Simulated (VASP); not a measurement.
# CdInS2 (P-3m1) in VASP: notebook, part 3 of 3

VASP 6.6.1. The steps go on from the part before.

## Step 5: Relaxation of cell and atoms, PBE

This run uses another cell than the first one, of 22.08 Å³/atom.

INCAR

```
SYSTEM = CdInS2
  ALGO = Normal
  EDIFF = 1E-6
  EDIFFG = -0.01
  ENCUT = 600
  GGA = PE
  IBRION = 2
  ISIF = 3
  ISMEAR = -1
  LASPH = .True.
  LCHARG = .False.
  LREAL = .False.
  LWAVE = .False.
  NELM = 80
  NSW = 80
  PREC = Accurate
  SIGMA = 0.15
```

KPOINTS

```
k-points
0
Gamma
  6 6 3
  0 0 0
```

POSCAR

```
CdInS2
1.0
    3.8694960000      0.0000000000      0.0000000000
   -1.9347480000      3.3510820000      0.0000000000
    0.0000000000      0.0000000000      6.8105290000
Cd In S
1 1 2
Direct
    0.0000000000      0.0000000000      0.0000000000
    0.0000000000      0.0000000000      0.5000000000
    0.6666666667      0.3333333333      0.7550490000
    0.3333333333      0.6666666667      0.2449510000
```

Potentials or basis: VASP PAW PBE potentials, release 64 (Cd, In_d, S).

The run is started by

```sh
> cat potpaw_PBE.64/Cd/POTCAR potpaw_PBE.64/In_d/POTCAR potpaw_PBE.64/S/POTCAR > POTCAR
> mpirun -np 1 vasp_std > vasp.out
```

OUTCAR:

```text
SYSTEM = CdInS2
   EDIFF = 1E-6
   EDIFFG = -0.01
   ENCUT = 600
   GGA = PE
   IBRION = 2
   ISIF = 3
   ISMEAR = -1
   LASPH = .True.
   LREAL = .False.
   NELM = 80
   NSW = 80
   PREC = Accurate

 ion  position               nearest neighbor table
   1  0.000  0.000  0.000-   3 2.79   4 2.79   3 2.79   4 2.79   3 2.79   4 2.79   2 3.41   2 3.41

   2  0.000  0.000  0.500-   3 2.83   4 2.83   3 2.83   4 2.83   3 2.83   4 2.83   1 3.41   1 3.41

   3  0.667  0.333  0.755-   1 2.79   1 2.79   1 2.79   2 2.83   2 2.83   2 2.83
   4  0.333  0.667  0.245-   1 2.79   1 2.79   1 2.79   2 2.83   2 2.83   2 2.83

  LATTYP: Found a hexagonal cell.
 ALAT       =     3.8694960000
 C/A-ratio  =     1.7600558316

  Lattice vectors:

 A1 = (   3.8694960000,   0.0000000000,   0.0000000000)
 A2 = (  -1.9347480000,   3.3510820000,   0.0000000000)
 A3 = (   0.0000000000,   0.0000000000,   6.8105290000)

Analysis of symmetry for initial positions (statically):
=====================================================================
 Subroutine PRICEL returns:
 Original cell was already a primitive cell.

 Routine SETGRP: Setting up the symmetry group for a
 hexagonal supercell.

 Subroutine GETGRP returns: Found 12 space group operations
 (whereof 12 operations were pure point group operations)
 out of a pool of 24 trial point group operations.

The static configuration has the point symmetry D_3d.

Analysis of symmetry for dynamics (positions and initial velocities):
=====================================================================
 Subroutine PRICEL returns:
 Original cell was already a primitive cell.

 Routine SETGRP: Setting up the symmetry group for a
 hexagonal supercell.

 Subroutine GETGRP returns: Found 12 space group operations
 (whereof 12 operations were pure point group operations)
 out of a pool of 24 trial point group operations.

The dynamic configuration has the point symmetry D_3d.

 Subroutine INISYM returns: Found 12 space group operations
 (whereof 12 operations are pure point group operations),
 and found     1 'primitive' translations

----------------------------------------------------------------------------------------

                                     Primitive cell

  volume of cell :      88.3121

  direct lattice vectors                    reciprocal lattice vectors
     3.869496000  0.000000000  0.000000000     0.258431589  0.149205540  0.000000000
    -1.934748000  3.351082000  0.000000000     0.000000000  0.298411080  0.000000000
     0.000000000  0.000000000  6.810529000     0.000000000  0.000000000  0.146831472

  length of vectors
     3.869496000  3.869496142  6.810529000     0.298411091  0.298411080  0.146831472

  position of ions in fractional coordinates (direct lattice)
     0.000000000  0.000000000  0.000000000
     0.000000000  0.000000000  0.500000000
     0.666666667  0.333333333  0.755049000
     0.333333333  0.666666667  0.244951000

  ion indices of the primitive-cell ions
   primitive index   ion index
                 1           1
                 2           2
                 3           3
                 4           4

----------------------------------------------------------------------------------------

 KPOINTS: k-points

Automatic generation of k-mesh.
 Grid dimensions read from file:
 generate k-points for:    6    6    3

 Generating k-lattice:

  Cartesian coordinates                     Fractional coordinates (reciprocal lattice)
     0.043071932  0.024867590  0.000000000     0.166666667  0.000000000  0.000000000
     0.000000000  0.049735180  0.000000000     0.000000000  0.166666667  0.000000000
     0.000000000  0.000000000  0.048943824     0.000000000  0.000000000  0.333333333

  Length of vectors
     0.049735182  0.049735180  0.048943824

  Shift w.r.t. Gamma in fractional coordinates (k-lattice)
     0.000000000  0.000000000  0.000000000

 Subroutine IBZKPT returns following result:
 ===========================================

 Found     17 irreducible k-points:

 Following reciprocal coordinates:
            Coordinates               Weight
  0.000000  0.000000  0.000000      1.000000
  0.166667  0.000000  0.000000      6.000000
  0.333333  0.000000  0.000000      6.000000
  0.500000  0.000000  0.000000      3.000000
  0.166667  0.166667  0.000000      6.000000
  0.333333  0.166667  0.000000     12.000000
[... 9 lines left out ...]
 -0.166667  0.500000  0.333333     12.000000
  0.333333  0.333333  0.333333      4.000000
   k-points           NKPTS =     17   k-points in BZ     NKDIM =     17   number of bands    NBANDS=     22
   number of dos      NEDOS =    301   number of ions     NIONS =      4
   total plane-waves  NPLWV =  55296
   dimension x,y,z NGX =    32 NGY =   32 NGZ =   54
   dimension x,y,z NGXF=    64 NGYF=   64 NGZF=  108
   ions per type =               1   1   2
   NGX,Y,Z   is equivalent  to a cutoff of  13.75, 13.75, 13.18 a.u.
   NGXF,Y,Z  is equivalent  to a cutoff of  27.50, 27.50, 26.36 a.u.
 SYSTEM =  CdInS2
   PREC   = accura    normal or accurate (medium, high low for compatibility)
   ISTART =      0    job   : 0-new  1-cont  2-samecut
   ICHARG =      2    charge: 1-file 2-atom 10-const
   ISPIN  =      1    spin polarized calculation?
   LNONCOLLINEAR =      F non collinear calculations
   LSORBIT =      F    spin-orbit coupling
   LASPH  =      T    aspherical Exc in radial PAW
   ENCUT  =  600.0 eV  44.10 Ry    6.64 a.u.   7.73  7.73 13.60*2*pi/ulx,y,z
   NELM   =     80;   NELMIN=  2; NELMDL= -5     # of ELM steps
   EDIFF  = 0.1E-05   stopping-criterion for ELM
   LREAL  =      F    real-space projection
   EDIFFG = -.1E-01   stopping-criterion for IOM
   NSW    =     80    number of steps for IOM
   IBRION =      2    ionic relax: 0-MD 1-quasi-New 2-CG
   NFREE  =      1    steps in history (QN), initial steepest desc. (CG)
   ISIF   =      3    stress and relaxation
   ISYM   =      2    0-nonsym 1-usesym 2-fastsym
   POTIM  = 0.5000    time-step for ionic-motion
   TEBEG  =    0.0;   TEEND  =   0.0 temperature during run
   PSTRESS=    0.0 pullay stress
   NELECT =      37.0000    total number of electrons
   NUPDOWN=      -1.0000    fix difference up-down
   EMIN   =  10.00;   EMAX   =-10.00  energy-range for DOS
   EFERMI =   0.00;   METHOD = LEGACY
   ISMEAR =    -1;   SIGMA  =   0.15  broadening in eV -4-tet -1-fermi 0-gaus
   EFERMI_NEDOS =   21; number of points for ismear=-14 and -15
   IALGO  =     38    algorithm
   IMIX   =      4    mixing-type and parameters
     AMIX     =   0.40;   BMIX     =  1.00
     AMIX_MAG =   1.60;   BMIX_MAG =  1.00
  volume/ion in A,a.u.               =      22.08       148.99
  Fermi-wavevector in a.u.,A,eV,Ry     =   1.224998  2.314910 20.417169  1.500620
  Thomas-Fermi vector in A             =   2.360052
   LORBIT       =      0    0 simple, 1 ext, 2 COOP (PROOUT), +10 PAW based schemes
   GGA     = PE    functional components
   LHFCALC =     F    Hartree Fock is set to
   AEXX    =    0.0000 exact exchange contribution
   IVDW    =     0    specifies the selected vdW correction
   LEPSILON=     F    determine dielectric tensor
   LRPA    =     F    only Hartree local field effects (RPA)
 conjugate gradient relaxation of ions
 non-spin polarized calculation
  energy-cutoff  :      600.00
  volume of cell :       88.31
 maximum number of plane-waves:      2965
 NGX is ok and might be reduce to    32

--------------------------------------- Ionic step        1  -------------------------------------------

 number of electron      36.9999999 magnetization

 Free energy of the ion-electron system (eV)
  ---------------------------------------------------
  ext. energy  EPLUGINS =         0.00000000
  ---------------------------------------------------
  free energy    TOTEN  =       -13.13216861 eV

  energy without entropy =      -13.04260438  energy(sigma->0) =      -13.08738650

------------------------ aborting loop because EDIFF is reached ----------------------------------------

  FORCE on cell =-STRESS in cart. coord.  units (eV):
  Direction    XX          YY          ZZ          XY          YZ          ZX
  --------------------------------------------------------------------------------------
  -------------------------------------------------------------------------------------
  Total        0.1233303      0.1233303      0.1348326      0.0000000     -0.0000000      0.0000000
  in kB        2.2374853      2.2374855      2.4461620      0.0000000     -0.0000000      0.0000000
  external PRESSURE =       2.3070443 kB  Pullay stress =       0.0000000 kB
[... 175 lines left out ...]
  energy  without entropy=      -13.0458664381  energy(sigma->0) =      -13.09007018

--------------------------------------- Ionic step        6  -------------------------------------------

 number of electron      37.0000001 magnetization

 Free energy of the ion-electron system (eV)
  ---------------------------------------------------
  ext. energy  EPLUGINS =         0.00000000
  ---------------------------------------------------
  free energy    TOTEN  =       -13.13439007 eV

  energy without entropy =      -13.04609763  energy(sigma->0) =      -13.09024385

 E-fermi :   5.1356     XC(G=0): -10.0449

 val. band max:        5.1296640722   @ k =   0.5000   0.0000   0.0000
 cond. band min:       5.1446346430   @ k =  -0.1667   0.5000   0.3333
 fundamental gap:      0.0149705709
 Fermi energy:         5.1355576531

 k-point     1 :       0.0000    0.0000    0.0000
  band No.  band energies     occupation
      1      -9.4900      2.00000
      2      -9.4841      2.00000
      3      -9.4841      2.00000
      4      -9.4192      2.00000
      5      -9.4192      2.00000
      6      -8.7014      2.00000
[... 445 lines left out ...]
  FREE ENERGIE OF THE ION-ELECTRON SYSTEM (eV)
  ---------------------------------------------------
  free  energy   TOTEN  =       -13.1343900697 eV

  energy  without entropy=      -13.0460976312  energy(sigma->0) =      -13.09024385

 reached required accuracy - stopping structural energy minimisation
```

CONTCAR:

```text
CdInS2
   1.00000000000000
     3.8782752893597845    0.0000000000000000    0.0000000000000000
    -1.9391376446798922    3.3586850887229338   -0.0000000000000000
     0.0000000000000000   -0.0000000000000000    6.8122468916008785
  Cd              In              S
     1     1     2
Direct
     0.0000000000000000    0.0000000000000000    0.0000000000000000
     0.0000000000000000    0.0000000000000000    0.5000000000000000
     0.6666666667000030    0.3333333332999970    0.7583474878769659
     0.3333333332999970    0.6666666667000030    0.2416525121230341

  0.00000000E+00  0.00000000E+00  0.00000000E+00
  0.00000000E+00  0.00000000E+00  0.00000000E+00
  0.00000000E+00  0.00000000E+00  0.00000000E+00
  0.00000000E+00  0.00000000E+00  0.00000000E+00
```

Run time: 82 s. Hardware: 1 thread of AMD EPYC 9R45 (Zen 5), shared host; peak memory 0.22 GiB.

Results:

```yaml
Free_energy: -13.1344 eV
Relaxed_volume: 22.18 Å³/atom
Relaxed_cell: a = 3.878 Å, b = 3.878 Å, c = 6.812 Å, α = 90.00°, β = 90.00°, γ = 120.00°
Space_group_after_relaxing_to_0.1_Å: P-3m1 (No. 164)
Energy_gained_by_relaxing: 0.6 meV/atom
Ionic_steps: 6
Pressure_after_relaxing: 0.0 GPa
Band_gap_on_the_k_mesh: zero (an odd number of electrons rules out a gap without spin polarisation)
```

Forces on the atoms (eV/Å):
```
Cd   0.000  0.000  0.000
In   0.000  0.000  0.000
S    0.000  0.000 -0.002
S    0.000  0.000  0.002
```

The path:
```
step  energy change (eV)  largest force (eV/Å)  pressure (GPa)  volume (Å³)
   1              0.0000                0.0879            0.23        88.31
   2             -0.0009                0.0727           -0.05        88.72
   3             -0.0010                0.0603           -0.27        89.06
   4             -0.0016                0.0408           -0.23        89.03
   5             -0.0021                0.0060           -0.13        88.96
   6             -0.0022                0.0021            0.00        88.74
```

Final structure:
```
Cd In S
1.0
     3.87828    0.00000    0.00000
    -1.93914    3.35869    0.00000
     0.00000    0.00000    6.81225
Cd In S
1 1 2
Direct
  0.00000 0.00000 0.00000
  0.00000 0.00000 0.50000
  0.66667 0.33333 0.75835
  0.33333 0.66667 0.24165
```

Levels at points of the mesh, in eV from the Fermi level:
| k point | band 15 | band 16 | band 17 | band 18 | band 19 | band 20 | band 21 | band 22 |
| --- | --- | --- | --- | --- | --- | --- | --- | --- |
| (0.00, 0.00, 0.00) | -1.97 | -1.97 | -1.82 | -1.46 | -1.46 | 1.92 | 4.46 | 4.94 |
| (0.50, 0.00, 0.00) | -4.37 | -3.41 | -3.18 | -1.61 | -0.01 | 1.92 | 2.01 | 3.90 |

Caveat: spin-orbit coupling is left out, which moves the levels of the heavy elements; an odd number of electrons without spin polarisation forces a metal; a magnetic or distorted state may lie lower.

## Step 6: Relaxation of cell and atoms, PBE, target pressure 2 GPa, at which the enthalpy is minimised

This run uses another cell than the first one, of 22.08 Å³/atom.

INCAR

```
PREC = Accurate
ENCUT = 600
EDIFF = 1E-7
ISMEAR = -1
SIGMA = 0.15
LREAL = F
LASPH = T
NELM = 80
ALGO = Normal
ISIF = 3
LWAVE = F
LCHARG = F
GGA = PE
IBRION = 2
NSW = 80
EDIFFG = -0.01
PSTRESS = 20.0
```

KPOINTS

```
Automatic mesh
0
Gamma
  6 6 3
```

POSCAR is that of step 5.

Potentials or basis: VASP PAW PBE potentials, release 64 (Cd, In_d, S).

The run is started by

```sh
> cat potpaw_PBE.64/Cd/POTCAR potpaw_PBE.64/In_d/POTCAR potpaw_PBE.64/S/POTCAR > POTCAR
> mpirun -np 1 vasp_std > vasp.out
```

Wall time 2 min (1 thread of AMD EPYC 9R45 (Zen 5), shared host); peak memory 0.23 GiB.

The run converged. Its results:

| Item | Value |
| --- | --- |
| Free energy | -13.1180 eV |
| Relaxed volume | 21.50 Å³/atom |
| Relaxed cell | a = 3.830 Å, b = 3.830 Å, c = 6.768 Å, α = 90.00°, β = 90.00°, γ = 120.00° |
| Space group after relaxing (to 0.1 Å) | P-3m1 (No. 164) |
| Energy change on relaxing (the run minimises the enthalpy) | +3.5 meV/atom |
| Ionic steps | 7 |
| Pressure after relaxing | 2.0 GPa |
| Band gap on the k mesh | zero (an odd number of electrons rules out a gap without spin polarisation) |

Step by step:
```tsv
step	energy change (eV)	largest force (eV/Å)	pressure (GPa)	volume (Å³)
1	0.0000	0.0882	0.22	88.31
2	0.0262	0.0479	2.64	85.22
3	0.0158	0.0584	2.03	85.94
4	0.0155	0.0419	2.02	85.92
5	0.0156	0.0222	2.02	85.90
6	0.0151	0.0151	2.00	85.93
7	0.0142	0.0002	1.98	86.00
```

Final structure:
```xyz
4
Lattice="3.8303 0.0000 0.0000 -1.9151 3.3171 0.0000 0.0000 0.0000 6.7685" Properties=species:S:1:pos:R:3 pbc="T T T"
Cd    0.0000    0.0000    0.0000
In    0.0000    0.0000    3.3842
S     1.9151    1.1057    5.1252
S     0.0000    2.2114    1.6433
```

Levels at points of the mesh, in eV from the Fermi level:
```tsv
k point	band 16	band 17	band 18	band 19	band 20	band 21	band 22
(0.00, 0.00, 0.00)	-2.08	-1.77	-1.53	-1.53	1.91	4.62	4.93
(0.50, 0.00, 0.00)	-3.54	-3.33	-1.69	-0.01	1.86	2.00	3.85
```

Caveat: the cell is relaxed towards a set pressure, so the run minimises the enthalpy, not the energy; spin-orbit coupling is left out, which moves the levels of the heavy elements; an odd number of electrons without spin polarisation forces a metal; a magnetic or distorted state may lie lower.

## Step 7: The runs side by side

```tsv
task	cell	cutoff (eV)	gap on the mesh (eV)	pressure (GPa)	largest force (eV/Å)
single point	a = 3.876, b = 3.876, c = 6.807 Å, angles 90.0, 90.0, 120.0°, 4 atoms, atomic positions A	520	none	0.1	0.03
single point	a = 3.931, b = 3.931, c = 6.865 Å, angles 90.0, 90.0, 120.0°, 4 atoms, atomic positions B	520	none	-1.9	0.02
relaxation of cell and atoms	relaxed to -2 GPa from a = 3.869, b = 3.869, c = 6.811 Å, angles 90.0, 90.0, 120.0°, 4 atoms, atomic positions C	600	none	-2.0	-
relaxation of cell and atoms	relaxed from a = 3.869, b = 3.869, c = 6.811 Å, angles 90.0, 90.0, 120.0°, 4 atoms, atomic positions C	600	none	0.0	-
relaxation of cell and atoms	relaxed to 2 GPa from a = 3.869, b = 3.869, c = 6.811 Å, angles 90.0, 90.0, 120.0°, 4 atoms, atomic positions C	600	none	2.0	-
```

Alike in all rows: level PBE; potentials or basis VASP PAW PBE potentials, release 64 (Cd, In_d, S); no spin polarisation; k mesh 6 × 6 × 3; smearing fermi-dirac 0.15 eV.

Caveats: spin-orbit coupling is left out, which moves the levels of the heavy elements; an odd number of electrons without spin polarisation forces a metal; a magnetic or distorted state may lie lower; the cell is relaxed towards a set pressure, so the run minimises the enthalpy, not the energy (at least some runs).

Total energies depend on the potentials used, so only differences within one code and one set of settings carry meaning.

The gap in the log of VASP goes by the Fermi energy; the results here count the filled bands.